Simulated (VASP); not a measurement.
# PbS (Fm-3m) in VASP: notebook

Runs on PbS. Level: r2SCAN. Tasks: single point.

All numbers are computed with VASP 6.6.1; they aren't measurements. Logs are shortened: lines on timing, memory, paths and dates and some standing lists are left out, and cuts for length are marked.

### Step 1. The cell of the first run

It takes space group Fm-3m (No. 225, cubic). Conventional cell: a = 5.915 Å, b = 5.915 Å, c = 5.915 Å, α = 90.00°, β = 90.00°, γ = 90.00°. Pb (site symmetry m-3m) has 6 S at 2.96 Å within 3.9 Å. S (site symmetry m-3m) has 6 Pb at 2.96 Å within 3.9 Å.

### Step 2. Single point, r2SCAN, non-collinear spin, zero start, spin-orbit coupling

Input file POSCAR:

```
PbS
1.0
    0.0000000000      2.9575152722      2.9575152722
    2.9575152722      0.0000000000      2.9575152722
    2.9575152722      2.9575152722      0.0000000000
Pb S
1 1
Direct
    0.0000000000      0.0000000000      0.0000000000
    0.5000000000      0.5000000000      0.5000000000
```

Input file INCAR.step1:

```
PREC = Accurate ; ENCUT = 550
ISMEAR = 0 ; SIGMA = 0.01
LREAL = F ; LASPH = T
NELM = 200 ; LNONCOLLINEAR = T
MAGMOM = 0 0 0 0 0 0 ; LSORBIT = T
GGA_COMPAT = F ; NBANDS = 32
GGA = PE ; ALGO = Normal
EDIFF = 1E-5 ; LWAVE = T
LCHARG = F
```

Input file INCAR.step2:

```
PREC = Accurate ; ENCUT = 550
EDIFF = 1E-6 ; ISMEAR = 0
SIGMA = 0.01 ; LREAL = F
LASPH = T ; NELM = 200
ALGO = Normal ; ISIF = 2
LWAVE = F ; LCHARG = F
LNONCOLLINEAR = T ; MAGMOM = 0 0 0 0 0 0
LORBIT = 11 ; LSORBIT = T
GGA_COMPAT = F ; LORBMOM = T
METAGGA = R2SCAN ; LMIXTAU = T
NBANDS = 32 ; ISTART = 1
```

Input file KPOINTS:

```
regular mesh
0
Gamma
  8 8 8
```

Potentials or basis: VASP PAW PBE potentials, release 64 (Pb_d, S).

Started as:

```sh
$ cat potpaw_PBE.64/Pb_d/POTCAR potpaw_PBE.64/S/POTCAR > POTCAR
$ cp INCAR.step1 INCAR
$ mpirun -np 1 vasp_ncl > vasp.out
$ cp INCAR.step2 INCAR
$ mpirun -np 1 vasp_ncl > vasp.out
```

OUTCAR:

```text
PREC = Accurate
   ENCUT = 550
   EDIFF = 1E-6
   ISMEAR = 0
   LREAL = F
   LASPH = T
   NELM = 200
   ISIF = 2
   LNONCOLLINEAR = T
   LORBIT = 11
   LSORBIT = T
   METAGGA = R2SCAN
   ISTART = 1

 ion  position               nearest neighbor table
   1  0.000  0.000  0.000-   2 2.96   2 2.96   2 2.96   2 2.96   2 2.96   2 2.96
   2  0.500  0.500  0.500-   1 2.96   1 2.96   1 2.96   1 2.96   1 2.96   1 2.96

  LATTYP: Found a face centered cubic cell.
 ALAT       =     5.9150305444

  Lattice vectors:

 A1 = (   0.0000000000,   2.9575152722,   2.9575152722)
 A2 = (   2.9575152722,   0.0000000000,   2.9575152722)
 A3 = (   2.9575152722,   2.9575152722,   0.0000000000)

Analysis of symmetry for initial positions (statically):
=====================================================================
 Subroutine PRICEL returns:
 Original cell was already a primitive cell.

 Routine SETGRP: Setting up the symmetry group for a
 face centered cubic supercell.

 Subroutine GETGRP returns: Found 48 space group operations
 (whereof 48 operations were pure point group operations)
 out of a pool of 48 trial point group operations.

The static configuration has the point symmetry O_h .

Analysis of symmetry for dynamics (positions and initial velocities):
=====================================================================
 Subroutine PRICEL returns:
 Original cell was already a primitive cell.

 Routine SETGRP: Setting up the symmetry group for a
 face centered cubic supercell.

 Subroutine GETGRP returns: Found 48 space group operations
 (whereof 48 operations were pure point group operations)
 out of a pool of 48 trial point group operations.

The dynamic configuration has the point symmetry O_h .

Analysis of structural, dynamic, and magnetic symmetry:
=====================================================================
 Subroutine PRICEL returns:
 Original cell was already a primitive cell.

 Routine SETGRP: Setting up the symmetry group for a
 face centered cubic supercell.

 Subroutine GETGRP returns: Found 48 space group operations
 (whereof 48 operations were pure point group operations)
 out of a pool of 48 trial point group operations.

The overall configuration has the point symmetry O_h .

 Subroutine INISYM returns: Found 48 space group operations
 (whereof 48 operations are pure point group operations),
 and found     1 'primitive' translations

----------------------------------------------------------------------------------------

                                     Primitive cell

  volume of cell :      51.7382

  direct lattice vectors                    reciprocal lattice vectors
     0.000000000  2.957515272  2.957515272    -0.169060835  0.169060835  0.169060835
     2.957515272  0.000000000  2.957515272     0.169060835 -0.169060835  0.169060835
     2.957515272  2.957515272  0.000000000     0.169060835  0.169060835 -0.169060835

  length of vectors
     4.182558209  4.182558209  4.182558209     0.292821955  0.292821955  0.292821955

  position of ions in fractional coordinates (direct lattice)
     0.000000000  0.000000000  0.000000000
     0.500000000  0.500000000  0.500000000

  ion indices of the primitive-cell ions
   primitive index   ion index
                 1           1
                 2           2

----------------------------------------------------------------------------------------

 KPOINTS: regular mesh

Automatic generation of k-mesh.
 Grid dimensions read from file:
 generate k-points for:    8    8    8

 Generating k-lattice:

  Cartesian coordinates                     Fractional coordinates (reciprocal lattice)
    -0.021132604  0.021132604  0.021132604     0.125000000  0.000000000  0.000000000
     0.021132604 -0.021132604  0.021132604     0.000000000  0.125000000  0.000000000
     0.021132604  0.021132604 -0.021132604     0.000000000  0.000000000  0.125000000

  Length of vectors
     0.036602744  0.036602744  0.036602744

  Shift w.r.t. Gamma in fractional coordinates (k-lattice)
     0.000000000  0.000000000  0.000000000

 Subroutine IBZKPT returns following result:
 ===========================================

 Found     29 irreducible k-points:

 Following reciprocal coordinates:
            Coordinates               Weight
  0.000000  0.000000  0.000000      1.000000
  0.125000  0.000000  0.000000      8.000000
[... 49 lines left out ...]
   POTIM  = 0.5000    time-step for ionic-motion
   TEBEG  =    0.0;   TEEND  =   0.0 temperature during run
   PSTRESS=    0.0 pullay stress
   NELECT =      20.0000    total number of electrons
   NUPDOWN=      -1.0000    fix difference up-down
   EMIN   =  10.00;   EMAX   =-10.00  energy-range for DOS
   EFERMI =   0.00;   METHOD = LEGACY
   ISMEAR =     0;   SIGMA  =   0.01  broadening in eV -4-tet -1-fermi 0-gaus
   EFERMI_NEDOS =   21; number of points for ismear=-14 and -15
   IALGO  =     38    algorithm
   IMIX   =      4    mixing-type and parameters
     AMIX     =   0.40;   BMIX     =  1.00
     AMIX_MAG =   1.60;   BMIX_MAG =  1.00
  volume/ion in A,a.u.               =      25.87       174.57
  Fermi-wavevector in a.u.,A,eV,Ry     =   1.192563  2.253616 19.350280  1.422205
  Thomas-Fermi vector in A             =   2.328598
   LORBIT       =     11    0 simple, 1 ext, 2 COOP (PROOUT), +10 PAW based schemes
   METAGGA = R2SCAN    functional components
   LHFCALC =     F    Hartree Fock is set to
   AEXX    =    0.0000 exact exchange contribution
   IVDW    =     0    specifies the selected vdW correction
   LEPSILON=     F    determine dielectric tensor
   LRPA    =     F    only Hartree local field effects (RPA)
 Gauss-broadening in eV      SIGMA  =   0.01
  energy-cutoff  :      550.00
  volume of cell :       51.74
 maximum number of plane-waves:      3080
   NGX = 15   NGY = 15   NGZ = 15

 number of electron      19.9999997 magnetization      -0.0000000     -0.0000000     -0.0000000

 number of electron      19.9999997 magnetization       0.0000000      0.0000000      0.0000000

 number of electron      19.9999997 magnetization      -0.0000000      0.0000000      0.0000000

 number of electron      19.9999997 magnetization       0.0000000     -0.0000000     -0.0000000

 Free energy of the ion-electron system (eV)
  ---------------------------------------------------
  ext. energy  EPLUGINS =         0.00000000
  ---------------------------------------------------
  free energy    TOTEN  =       -65.96053533 eV

  energy without entropy =      -65.96053533  energy(sigma->0) =      -65.96053533

 E-fermi :   5.8779     XC(G=0): -10.2999

 val. band max:        5.8121087658   @ k =   0.5000   0.0000   0.0000
 cond. band min:       6.0256648172   @ k =   0.5000   0.0000   0.0000
 fundamental gap:      0.2135560514
 Fermi energy:         5.8779123268

 k-point     1 :       0.0000    0.0000    0.0000
  band No.  band energies     occupation
      1     -13.1379      1.00000
      2     -13.1379      1.00000
      3     -13.1379      1.00000
      4     -13.1379      1.00000
      5     -10.5806      1.00000
      6     -10.5806      1.00000
[... 829 lines left out ...]
     31      17.2302      0.00000
     32      17.2302      0.00000

 [... further k-points ...]

------------------------ aborting loop because EDIFF is reached ----------------------------------------

  FORCE on cell =-STRESS in cart. coord.  units (eV):
  Direction    XX          YY          ZZ          XY          YZ          ZX
  --------------------------------------------------------------------------------------
  -------------------------------------------------------------------------------------
  Total        0.5066829      0.5066829      0.5066829      0.0000000      0.0000000      0.0000000
  in kB       15.6904672     15.6904672     15.6904672      0.0000000      0.0000000      0.0000000
  external PRESSURE =      15.6904672 kB  Pullay stress =       0.0000000 kB

 VOLUME and BASIS-vectors are now :
 -----------------------------------------------------------------------------
  energy-cutoff  :      550.00
  volume of cell :       51.74
      direct lattice vectors                 reciprocal lattice vectors
     0.000000000  2.957515272  2.957515272    -0.169060835  0.169060835  0.169060835
     2.957515272  0.000000000  2.957515272     0.169060835 -0.169060835  0.169060835
     2.957515272  2.957515272  0.000000000     0.169060835  0.169060835 -0.169060835

 POSITION                                       TOTAL-FORCE (eV/Angst)
 -----------------------------------------------------------------------------------
      0.00000      0.00000      0.00000         0.000000      0.000000      0.000000
      2.95752      2.95752      2.95752        -0.000000     -0.000000      0.000000
 -----------------------------------------------------------------------------------
    total drift:                                0.000000     -0.000000     -0.000000

  FREE ENERGIE OF THE ION-ELECTRON SYSTEM (eV)
  ---------------------------------------------------
  free  energy   TOTEN  =       -65.9605353301 eV

  energy  without entropy=      -65.9605353301  energy(sigma->0) =      -65.96053533

 orbital moment (x)

 # of ion     p       d       tot
 ----------------------------------------
  1         0.000   0.000   0.000
  2         0.000   0.000   0.000
 ----------------------------------------
            0.000   0.000   0.000

 orbital moment (y)

 # of ion     p       d       tot
 ----------------------------------------
  1         0.000  -0.000  -0.000
  2         0.000   0.000   0.000
 ----------------------------------------
            0.000  -0.000  -0.000

 orbital moment (z)

 # of ion     p       d       tot
 ----------------------------------------
  1         0.000   0.000   0.000
  2         0.000   0.000   0.000
 ----------------------------------------
            0.000   0.000   0.000

 Spin-Orbit-Coupling matrix elements

 Ion:    1  E_soc:     -0.7423925
 l=   1
     0.0000000    -0.0591341    -0.0591341
    -0.0591341     0.0000000    -0.0591341
    -0.0591341    -0.0591341     0.0000000
 l=   2
     0.0000000    -0.0130316     0.0000000    -0.0130316    -0.0515664
    -0.0130316     0.0000000    -0.0386748    -0.0130316    -0.0128916
     0.0000000    -0.0386748     0.0000000    -0.0386748     0.0000000
    -0.0130316    -0.0130316    -0.0386748     0.0000000    -0.0128916
    -0.0515664    -0.0128916     0.0000000    -0.0128916     0.0000000
 l=   3
     0.0000000     0.0000000     0.0000000     0.0000000     0.0000000     0.0000000     0.0000000
     0.0000000     0.0000000     0.0000000     0.0000000     0.0000000     0.0000000     0.0000000
     0.0000000     0.0000000     0.0000000     0.0000000     0.0000000     0.0000000     0.0000000
     0.0000000     0.0000000     0.0000000     0.0000000     0.0000000     0.0000000     0.0000000
     0.0000000     0.0000000     0.0000000     0.0000000     0.0000000     0.0000000     0.0000000
     0.0000000     0.0000000     0.0000000     0.0000000     0.0000000     0.0000000     0.0000000
     0.0000000     0.0000000     0.0000000     0.0000000     0.0000000     0.0000000     0.0000000

 Ion:    2  E_soc:     -0.0037205
 l=   1
     0.0000000    -0.0006201    -0.0006201
    -0.0006201     0.0000000    -0.0006201
    -0.0006201    -0.0006201     0.0000000
 l=   2
     0.0000000     0.0000000     0.0000000     0.0000000     0.0000000
     0.0000000     0.0000000     0.0000000     0.0000000     0.0000000
     0.0000000     0.0000000     0.0000000     0.0000000     0.0000000
     0.0000000     0.0000000     0.0000000     0.0000000     0.0000000
     0.0000000     0.0000000     0.0000000     0.0000000     0.0000000
 l=   3
     0.0000000     0.0000000     0.0000000     0.0000000     0.0000000     0.0000000     0.0000000
     0.0000000     0.0000000     0.0000000     0.0000000     0.0000000     0.0000000     0.0000000
     0.0000000     0.0000000     0.0000000     0.0000000     0.0000000     0.0000000     0.0000000
     0.0000000     0.0000000     0.0000000     0.0000000     0.0000000     0.0000000     0.0000000
     0.0000000     0.0000000     0.0000000     0.0000000     0.0000000     0.0000000     0.0000000
     0.0000000     0.0000000     0.0000000     0.0000000     0.0000000     0.0000000     0.0000000
     0.0000000     0.0000000     0.0000000     0.0000000     0.0000000     0.0000000     0.0000000

 total charge

# of ion       s       p       d       tot
------------------------------------------
    1        1.480   0.511   9.843  11.835
    2        1.340   2.362   0.000   3.702
--------------------------------------------------
tot          2.820   2.874   9.843  15.537

 magnetization (x)

# of ion       s       p       d       tot
------------------------------------------
    1        0.000   0.000   0.000   0.000
    2       -0.000   0.000   0.000  -0.000
--------------------------------------------------
tot         -0.000   0.000   0.000   0.000

 magnetization (y)

# of ion       s       p       d       tot
------------------------------------------
    1        0.000   0.000   0.000   0.000
    2       -0.000   0.000   0.000  -0.000
--------------------------------------------------
tot         -0.000   0.000   0.000   0.000

 magnetization (z)

# of ion       s       p       d       tot
------------------------------------------
    1        0.000  -0.000  -0.000  -0.000
    2        0.000   0.000   0.000   0.000
--------------------------------------------------
tot          0.000  -0.000  -0.000   0.000
```

It took 11 min on 1 thread of Oxide Virtual Turin-like, shared host; peak memory 0.37 GiB.

Results:

```
Free energy                                           : -65.9605 eV
Pressure                                              : 1.6 GPa
Net moment                                            : 0.00 μB per cell
Valence electrons inside the program's atomic spheres : Pb 11.84; S 3.70
```

Moments on the atoms (μB; x, y, z):
```
Pb  0.00 0.00 0.00
S   0.00 0.00 0.00
```

Caveat: the PAW data sets were made with another functional, which shifts forces and pressure a little.

### Step 3. Single point, r2SCAN, non-collinear spin, zero start, spin-orbit coupling

POSCAR is that of step 2.

Input file INCAR.step1:

```
SYSTEM = PbS
  ALGO = Normal
  EDIFF = 1E-5
  ENCUT = 550
  GGA = PE
  GGA_COMPAT = .FALSE.
  ISMEAR = 0
  LASPH = .TRUE.
  LCHARG = .FALSE.
  LREAL = .FALSE.
  LSORBIT = .TRUE.
  LWAVE = .TRUE.
  MAGMOM = 0 0 0 0 0 0
  NBANDS = 32
  NELM = 200
  PREC = Accurate
  SIGMA = 0.01
```

Input file INCAR.step2:

```
SYSTEM = PbS
  ALGO = Normal
  EDIFF = 1E-6
  ENCUT = 550
  GGA_COMPAT = .FALSE.
  ISIF = 2
  ISMEAR = 0
  ISTART = 1
  LASPH = .TRUE.
  LCHARG = .FALSE.
  LMIXTAU = .TRUE.
  LORBIT = 11
  LORBMOM = .TRUE.
  LREAL = .FALSE.
  LSORBIT = .TRUE.
  LWAVE = .FALSE.
  MAGMOM = 0 0 0 0 0 0
  METAGGA = R2SCAN
  NBANDS = 32
  NELM = 200
  PREC = Accurate
  SIGMA = 0.01
```

Input file KPOINTS:

```
k-points
0
G
  8 8 8
  0 0 0
```

Potentials or basis: VASP PAW PBE potentials, release 64 (Pb_d, S).

Started as:

```sh
$ cat potpaw_PBE.64/Pb_d/POTCAR potpaw_PBE.64/S/POTCAR > POTCAR
$ cp INCAR.step1 INCAR
$ mpirun -np 1 vasp_ncl > vasp.out
$ cp INCAR.step2 INCAR
$ mpirun -np 1 vasp_ncl > vasp.out
```

Wall time 9.8 min (1 thread of Oxide Virtual Turin-like, shared host); peak memory 0.37 GiB.

Results (log left out):

```yaml
Free_energy: -65.9605 eV
Pressure: 1.6 GPa
Net_moment: 0.00 μB per cell
Valence_electrons_inside_the_program's_atomic_spheres: Pb 11.84; S 3.70
```

Moments on the atoms (μB; x, y, z):
```
Pb  0.00 0.00 0.00
S   0.00 0.00 0.00
```

Caveat: the PAW data sets were made with another functional, which shifts forces and pressure a little.
